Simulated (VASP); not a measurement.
# B (Cmmm) in VASP: further runs

B is run at these levels: LDA; tasks: single point.

Program: VASP 6.6.1. These are calculated values, not measurements. Logs are shortened: lines on timing, memory, paths and dates and some standing lists are left out, and cuts for length are marked.

## 1. The cell of the first run

It takes space group Cmmm (No. 65, orthorhombic). Conventional cell: a = 1.702 Å, b = 2.860 Å, c = 3.635 Å, α = 90.00°, β = 90.00°, γ = 90.00°. Within 2.2 Å of B (site symmetry mmm) lie 6 B at 1.66 to 1.70 Å.

## 2. Single point, LDA (strain -0.0300 x Voigt [0, 1, 0, 0, 0, 0])

The input, INCAR:

```
ALGO = Normal ; EDIFF = 1E-6
ENCUT = 520 ; ISIF = 2
ISMEAR = 0 ; LASPH = True
LCHARG = False ; LREAL = False
LWAVE = False ; NBANDS = 8
NELM = 60 ; PREC = Accurate
SIGMA = 0.15
```

The input, KPOINTS:

```
k-points
0
Gamma
  33 33 14
```

The input, POSCAR:

```
B
1.0
    1.7024335758      0.0000000000      0.0000000000
   -0.8512167879      1.4301202032      0.0000000000
    0.0000000000      0.0000000000      3.6354228500
B
1
Direct
    0.0000000000      0.0000000000      0.0000000000
```

Potentials or basis: VASP PAW LDA potentials, release 64 (B).

Started as:

```sh
cat potpaw_LDA.64/B/POTCAR > POTCAR
mpirun -np 1 vasp_std > vasp.out
```

OUTCAR:

```text
EDIFF = 1E-6
   ENCUT = 520
   ISIF = 2
   ISMEAR = 0
   LASPH = True
   LREAL = False
   NELM = 60
   PREC = Accurate

 ion  position               nearest neighbor table
   1  0.000  0.000  0.000-

  Warning from LATTYP: Monoclinic adjustment (A1->A3, A2->A1, A3->A2)!
  LATTYP: Found a base centered orthorhombic cell.
 ALAT       =     1.7024335758
 B/A-ratio  =     1.6800892834
 C/A-ratio  =     2.1354271331

  Lattice vectors:

 A1 = (   0.8512167879,  -1.4301202032,   0.0000000000)
 A2 = (   0.8512167879,   1.4301202032,   0.0000000000)
 A3 = (   0.0000000000,   0.0000000000,   3.6354228500)

Analysis of symmetry for initial positions (statically):
=====================================================================
 Subroutine PRICEL returns:
 Original cell was already a primitive cell.

 Routine SETGRP: Setting up the symmetry group for a
 base centered orthorhombic supercell.

 Subroutine GETGRP returns: Found  8 space group operations
 (whereof  8 operations were pure point group operations)
 out of a pool of  8 trial point group operations.

The static configuration has the point symmetry D_2h.

Analysis of symmetry for dynamics (positions and initial velocities):
=====================================================================
 Subroutine PRICEL returns:
 Original cell was already a primitive cell.

 Routine SETGRP: Setting up the symmetry group for a
 base centered orthorhombic supercell.

 Subroutine GETGRP returns: Found  8 space group operations
 (whereof  8 operations were pure point group operations)
 out of a pool of  8 trial point group operations.

The dynamic configuration has the point symmetry D_2h.

 Subroutine INISYM returns: Found  8 space group operations
 (whereof  8 operations are pure point group operations),
 and found     1 'primitive' translations

----------------------------------------------------------------------------------------

                                     Primitive cell

  volume of cell :       8.8511

  direct lattice vectors                    reciprocal lattice vectors
     1.702433576  0.000000000  0.000000000     0.587394430  0.349620961  0.000000000
    -0.851216788  1.430120203  0.000000000     0.000000000  0.699241922  0.000000000
     0.000000000  0.000000000  3.635422850     0.000000000  0.000000000  0.275071165

  length of vectors
     1.702433576  1.664275763  3.635422850     0.683569333  0.699241922  0.275071165

  position of ions in fractional coordinates (direct lattice)
     0.000000000  0.000000000  0.000000000

  ion indices of the primitive-cell ions
   primitive index   ion index
                 1           1

----------------------------------------------------------------------------------------

 KPOINTS: k-points

Automatic generation of k-mesh.
 Grid dimensions read from file:
 generate k-points for:   33   33   14

 Generating k-lattice:

  Cartesian coordinates                     Fractional coordinates (reciprocal lattice)
     0.017799831  0.010594575  0.000000000     0.030303030  0.000000000  0.000000000
     0.000000000  0.021189149  0.000000000     0.000000000  0.030303030  0.000000000
     0.000000000  0.000000000  0.019647940     0.000000000  0.000000000  0.071428571

  Length of vectors
     0.020714222  0.021189149  0.019647940

  Shift w.r.t. Gamma in fractional coordinates (k-lattice)
     0.000000000  0.000000000  0.000000000

 Subroutine IBZKPT returns following result:
 ===========================================

 Found   2312 irreducible k-points:

 Following reciprocal coordinates:
            Coordinates               Weight
  0.000000  0.000000  0.000000      1.000000
  0.030303  0.000000  0.000000      4.000000
  0.060606  0.000000  0.000000      4.000000
  0.090909 -0.000000  0.000000      4.000000
  0.121212  0.000000  0.000000      4.000000
  0.151515  0.000000  0.000000      4.000000
[... 16 lines left out ...]
  0.151515  0.030303  0.000000      4.000000
  0.181818  0.030303  0.000000      4.000000
 [... further k-points ...]
   k-points           NKPTS =   2312   k-points in BZ     NKDIM =   2312   number of bands    NBANDS=      8
   number of dos      NEDOS =    301   number of ions     NIONS =      1
   total plane-waves  NPLWV =   4704
   dimension x,y,z NGX =    14 NGY =   12 NGZ =   28
   dimension x,y,z NGXF=    28 NGYF=   24 NGZF=   56
   ions per type =               1
   NGX,Y,Z   is equivalent  to a cutoff of  13.67, 11.99, 12.80 a.u.
   NGXF,Y,Z  is equivalent  to a cutoff of  27.34, 23.97, 25.61 a.u.
 SYSTEM =  unknown system
   PREC   = accura    normal or accurate (medium, high low for compatibility)
   ISTART =      0    job   : 0-new  1-cont  2-samecut
   ICHARG =      2    charge: 1-file 2-atom 10-const
   ISPIN  =      1    spin polarized calculation?
   LNONCOLLINEAR =      F non collinear calculations
   LSORBIT =      F    spin-orbit coupling
   LASPH  =      T    aspherical Exc in radial PAW
   ENCUT  =  520.0 eV  38.22 Ry    6.18 a.u.   3.17  3.09  6.76*2*pi/ulx,y,z
   NELM   =     60;   NELMIN=  2; NELMDL= -5     # of ELM steps
   EDIFF  = 0.1E-05   stopping-criterion for ELM
   LREAL  =      F    real-space projection
[... 7 lines left out ...]
   TEBEG  =    0.0;   TEEND  =   0.0 temperature during run
   PSTRESS=    0.0 pullay stress
   NELECT =       3.0000    total number of electrons
   NUPDOWN=      -1.0000    fix difference up-down
   EMIN   =  10.00;   EMAX   =-10.00  energy-range for DOS
   EFERMI =   0.00;   METHOD = LEGACY
   ISMEAR =     0;   SIGMA  =   0.15  broadening in eV -4-tet -1-fermi 0-gaus
   EFERMI_NEDOS =   21; number of points for ismear=-14 and -15
   IALGO  =     38    algorithm
   IMIX   =      4    mixing-type and parameters
     AMIX     =   0.40;   BMIX     =  1.00
     AMIX_MAG =   1.60;   BMIX_MAG =  1.00
  volume/ion in A,a.u.               =       8.85        59.73
  Fermi-wavevector in a.u.,A,eV,Ry     =   1.141430  2.156990 17.726526  1.302863
  Thomas-Fermi vector in A             =   2.278130
   LORBIT       =      0    0 simple, 1 ext, 2 COOP (PROOUT), +10 PAW based schemes
   GGA     = CA    functional components
   LHFCALC =     F    Hartree Fock is set to
   AEXX    =    0.0000 exact exchange contribution
   IVDW    =     0    specifies the selected vdW correction
   LEPSILON=     F    determine dielectric tensor
   LRPA    =     F    only Hartree local field effects (RPA)
 non-spin polarized calculation
 Gauss-broadening in eV      SIGMA  =   0.15
  energy-cutoff  :      520.00
  volume of cell :        8.85
 maximum number of plane-waves:       252
 NGX is ok and might be reduce to    14

 number of electron       3.0000000 magnetization

 Free energy of the ion-electron system (eV)
  ---------------------------------------------------
  ext. energy  EPLUGINS =         0.00000000
  ---------------------------------------------------
  free energy    TOTEN  =        -6.73568309 eV

  energy without entropy =       -6.73272773  energy(sigma->0) =       -6.73420541

 E-fermi :   5.6121     XC(G=0): -10.4054

 val. band max:        5.6099778980   @ k =   0.4242   0.2727   0.5000
 cond. band min:       5.6156751821   @ k =   0.2727   0.3030   0.2857
 fundamental gap:      0.0056972841
 Fermi energy:         5.6120724847

 k-point     1 :       0.0000    0.0000    0.0000
  band No.  band energies     occupation
      1     -11.8194      2.00000
      2      -1.5157      2.00000
      3       7.5358      0.00000
      4      30.5778      0.00000
      5      31.1966      0.00000
      6      31.6509      0.00000
      7      37.3053      0.00000
      8      51.9880      0.00000

 k-point     2 :       0.0303    0.0000    0.0000
  band No.  band energies     occupation
      1     -11.7774      2.00000
      2      -1.4543      2.00000
      3       7.5887      0.00000
      4      30.3660      0.00000
      5      31.2446      0.00000
      6      31.4584      0.00000
      7      37.4623      0.00000
      8      51.2383      0.00000

 k-point     3 :       0.0606    0.0000    0.0000
  band No.  band energies     occupation
      1     -11.6516      2.00000
      2      -1.2702      2.00000
      3       7.7472      0.00000
      4      29.7233      0.00000
      5      30.9627      0.00000
      6      31.3869      0.00000
      7      37.8672      0.00000
      8      49.6078      0.00000

 k-point     4 :       0.0909   -0.0000    0.0000
  band No.  band energies     occupation
      1     -11.4425      2.00000
      2      -0.9636      2.00000
      3       8.0104      0.00000
      4      28.6696      0.00000
      5      30.2987      0.00000
      6      31.6177      0.00000
      7      38.3875      0.00000
      8      48.0610      0.00000

 k-point     5 :       0.1212    0.0000    0.0000
  band No.  band energies     occupation
      1     -11.1505      2.00000
      2      -0.5352      2.00000
      3       8.3765      0.00000
      4      27.2809      0.00000
      5      29.5411      0.00000
      6      31.9252      0.00000
      7      38.8994      0.00000
      8      46.9364      0.00000
[... 177 lines left out ...]
 k-point    22 :       0.1212    0.0303    0.0000
  band No.  band energies     occupation
      1     -10.9335      2.00000
      2      -0.2150      2.00000
      3       8.6489      0.00000
      4      26.3989      0.00000
      5      29.0985      0.00000
      6      32.1482      0.00000
      7      39.2489      0.00000
      8      46.2367      0.00000

 k-point    23 :       0.1515    0.0303    0.0000
  band No.  band energies     occupation
      1     -10.5181      2.00000
      2       0.3973      2.00000
      3       9.1632      0.00000
      4      24.6950      0.00000
      5      28.2701      0.00000
      6      32.5208      0.00000
      7      39.6072      0.00000
      8      45.9051      0.00000

 k-point    24 :       0.1818    0.0303    0.0000
  band No.  band energies     occupation
      1     -10.0239      2.00000
      2       1.1285      2.00000
      3       9.7625      0.00000
      4      22.8805      0.00000
      5      27.4287      0.00000
      6      32.8612      0.00000
      7      39.8353      0.00000
      8      45.2626      0.00000

 [... further k-points ...]

------------------------ aborting loop because EDIFF is reached ----------------------------------------

  FORCE on cell =-STRESS in cart. coord.  units (eV):
  Direction    XX          YY          ZZ          XY          YZ          ZX
  --------------------------------------------------------------------------------------
  -------------------------------------------------------------------------------------
  Total        0.0536512      1.0684392     -0.0933284      0.0000000      0.0000000      0.0000000
  in kB        9.7116312    193.4027886    -16.8937807      0.0000000      0.0000000      0.0000000
  external PRESSURE =      62.0735464 kB  Pullay stress =       0.0000000 kB

 VOLUME and BASIS-vectors are now :
 -----------------------------------------------------------------------------
  energy-cutoff  :      520.00
  volume of cell :        8.85
      direct lattice vectors                 reciprocal lattice vectors
     1.702433576  0.000000000  0.000000000     0.587394430  0.349620961  0.000000000
    -0.851216788  1.430120203  0.000000000     0.000000000  0.699241922  0.000000000
     0.000000000  0.000000000  3.635422850     0.000000000  0.000000000  0.275071165

 POSITION                                       TOTAL-FORCE (eV/Angst)
 -----------------------------------------------------------------------------------
      0.00000      0.00000      0.00000         0.000000      0.000000      0.000000
 -----------------------------------------------------------------------------------
    total drift:                                0.000000      0.000000     -0.000000

  FREE ENERGIE OF THE ION-ELECTRON SYSTEM (eV)
  ---------------------------------------------------
  free  energy   TOTEN  =        -6.7356830851 eV

  energy  without entropy=       -6.7327277254  energy(sigma->0) =       -6.73420541
```

It took 54 s on 1 thread of AMD EPYC 9R45 (Zen 5), shared host; peak memory 0.2 GiB.

What came out:

| Quantity | Value |
| --- | --- |
| Free energy | -6.7357 eV |
| Pressure | 6.2 GPa |
| Band gap on the k mesh | zero (an odd number of electrons rules out a gap without spin polarisation) |

Stress tensor (GPa, compression positive):
```
 0.97  0.00  0.00
 0.00 19.34  0.00
 0.00  0.00 -1.69
```

Caveat: the cell differs from its parent crystal (strain -0.0300 x Voigt [0, 1, 0, 0, 0, 0]); the stress differs along the axes, from -2 to 19 GPa; an odd number of electrons without spin polarisation forces a metal; a magnetic or distorted state may lie lower.

## 3. Single point, LDA (strain -0.0200 x Voigt [0, 1, 0, 0, 0, 0])

The input, INCAR:

```
SYSTEM = B
PREC = Accurate
ENCUT = 520
EDIFF = 1E-7
ISMEAR = 0
SIGMA = 0.15
LREAL = .False.
LASPH = .True.
NELM = 100
ALGO = Normal
ISIF = 2
LWAVE = .False.
LCHARG = .False.
NBANDS = 8
```

The input, KPOINTS:

```
regular mesh
0
Gamma
  33 33 14
  0 0 0
```

The input, POSCAR:

```
B
1.0
    1.7024335758      0.0000000000      0.0000000000
   -0.8512167879      1.4448637104      0.0000000000
    0.0000000000      0.0000000000      3.6354228500
B
1
Direct
    0.0000000000      0.0000000000      0.0000000000
```

Potentials or basis: VASP PAW LDA potentials, release 64 (B).

Started as:

```sh
cat potpaw_LDA.64/B/POTCAR > POTCAR
mpirun -np 1 vasp_std > vasp.out
```

Wall time 57 s (1 thread of AMD EPYC 9R45 (Zen 5), shared host); peak memory 0.2 GiB.

It converged, with:

```
Free energy            : -6.7444 eV
Pressure               : 2.9 GPa
Band gap on the k mesh : zero (an odd number of electrons rules out a gap without spin polarisation)
```

Stress tensor (GPa, compression positive):
```
-0.61  0.00  0.00
 0.00 11.03  0.00
 0.00  0.00 -1.58
```

Levels at points of the mesh, in eV from the Fermi level:
```csv
k point,band 1,band 2,band 3,band 4,band 5
"(0.00, 0.00, 0.00)",-17.33,-7.02,1.97,24.78,25.50
"(0.00, 0.00, 0.50)",-17.00,-8.94,8.54,13.53,24.79
```

Caveat: the cell differs from its parent crystal (strain -0.0200 x Voigt [0, 1, 0, 0, 0, 0]); the stress differs along the axes, from -2 to 11 GPa; an odd number of electrons without spin polarisation forces a metal; a magnetic or distorted state may lie lower.

## 4. Single point, LDA (strain -0.0100 x Voigt [0, 1, 0, 0, 0, 0])

The input, INCAR:

```
PREC = Accurate
ENCUT = 520
EDIFF = 1E-6
ISMEAR = 0
SIGMA = 0.15
LREAL = False
LASPH = True
NELM = 60
ALGO = Normal
ISIF = 2
LWAVE = False
LCHARG = False
NBANDS = 8
```

The input, KPOINTS:

```
regular mesh
0
Gamma
  33 33 14
```

The input, POSCAR:

```
B
1.0
    1.7024335758      0.0000000000      0.0000000000
   -0.8512167879      1.4596072177      0.0000000000
    0.0000000000      0.0000000000      3.6354228500
B
1
Direct
    0.0000000000      0.0000000000      0.0000000000
```

Started as:

```sh
cat potpaw_LDA.64/B/POTCAR > POTCAR
mpirun -np 1 vasp_std > vasp.out
```

It took 65 s on 1 thread of AMD EPYC 9R45 (Zen 5), shared host; peak memory 0.21 GiB.

Results (log left out):

* Free energy: -6.7485 eV
* Pressure: -0.1 GPa
* Band gap on the k mesh: zero (an odd number of electrons rules out a gap without spin polarisation)

Stress tensor (GPa, compression positive):
```
-2.18  0.00  0.00
 0.00  3.37  0.00
 0.00  0.00 -1.47
```

Levels at points of the mesh, in eV from the Fermi level:
| k point | band 1 | band 2 | band 3 | band 4 | band 5 |
| --- | --- | --- | --- | --- | --- |
| (0.00, 0.00, 0.00) | -17.22 | -6.90 | 2.02 | 24.61 | 24.97 |
| (0.00, 0.00, 0.50) | -16.89 | -8.84 | 8.61 | 13.60 | 24.61 |

Caveat: the cell differs from its parent crystal (strain -0.0100 x Voigt [0, 1, 0, 0, 0, 0]); the stress differs along the axes, from -2 to 3 GPa; an odd number of electrons without spin polarisation forces a metal; a magnetic or distorted state may lie lower.

## 5. Single point, LDA (strain +0.0300 x Voigt [0, 1, 0, 0, 0, 0])

The input, INCAR:

```
PREC = Accurate ; ENCUT = 520
EDIFF = 1E-7 ; ISMEAR = 0
SIGMA = 0.15 ; LREAL = False
LASPH = True ; NELM = 100
ALGO = Normal ; ISIF = 2
LWAVE = False ; LCHARG = False
GGA = CA ; NBANDS = 8
```

The input, KPOINTS:

```
Automatic mesh
0
Gamma
  33 33 14
```

The input, POSCAR:

```
B
1.0
    1.7024335758      0.0000000000      0.0000000000
   -0.8512167879      1.5185812466      0.0000000000
    0.0000000000      0.0000000000      3.6354228500
B
1
Direct
    0.0000000000      0.0000000000      0.0000000000
```

Started as:

```sh
cat potpaw_LDA.64/B/POTCAR > POTCAR
mpirun -np 1 vasp_std > vasp.out
```

Run time: 66 s. Hardware: 1 thread of AMD EPYC 9R45 (Zen 5), shared host; peak memory 0.21 GiB.

The run converged. Its results:

* Free energy: -6.7270 eV
* Pressure: -10.1 GPa
* Band gap on the k mesh: zero (an odd number of electrons rules out a gap without spin polarisation)

Stress tensor (GPa, compression positive):
```
 -8.86   0.00   0.00
  0.00 -20.06   0.00
  0.00   0.00  -1.40
```

Levels at points of the mesh, in eV from the Fermi level:
```csv
k point,band 1,band 2,band 3,band 4,band 5,band 6,band 7
"(0.00, 0.00, 0.00)",-16.75,-6.42,2.27,22.90,24.04,25.92,32.12
"(0.00, 0.00, 0.50)",-16.41,-8.43,8.92,13.93,22.91,24.05,43.87
```

Caveat: the cell differs from its parent crystal (strain +0.0300 x Voigt [0, 1, 0, 0, 0, 0]); the stress differs along the axes, from -20 to -1 GPa; an odd number of electrons without spin polarisation forces a metal; a magnetic or distorted state may lie lower.

## 6. Summary

```tsv
cell	gap on the mesh (eV)	pressure (GPa)
a = 1.702, b = 1.664, c = 3.635 Å, angles 90.0, 90.0, 120.8°, 1 atom	none	6.2
a = 1.702, b = 1.677, c = 3.635 Å, angles 90.0, 90.0, 120.5°, 1 atom	none	2.9
a = 1.702, b = 1.690, c = 3.635 Å, angles 90.0, 90.0, 120.2°, 1 atom	none	-0.1
a = 1.702, b = 1.741, c = 3.635 Å, angles 90.0, 90.0, 119.3°, 1 atom	none	-10.1
```

Alike in all rows: task single point; level LDA; potentials or basis VASP PAW LDA potentials, release 64 (B); no spin polarisation; k mesh 33 × 33 × 14; cutoff (eV) 520; smearing gaussian 0.15 eV.

Caveats: an odd number of electrons without spin polarisation forces a metal; a magnetic or distorted state may lie lower; the stress differs along the axes, from -2 to 19 GPa (at least some runs); the stress differs along the axes, from -2 to 11 GPa (at least some runs); the stress differs along the axes, from -2 to 3 GPa (at least some runs); the stress differs along the axes, from -20 to -1 GPa (at least some runs).

Total energies depend on the potentials used, so only differences within one code and one set of settings carry meaning.
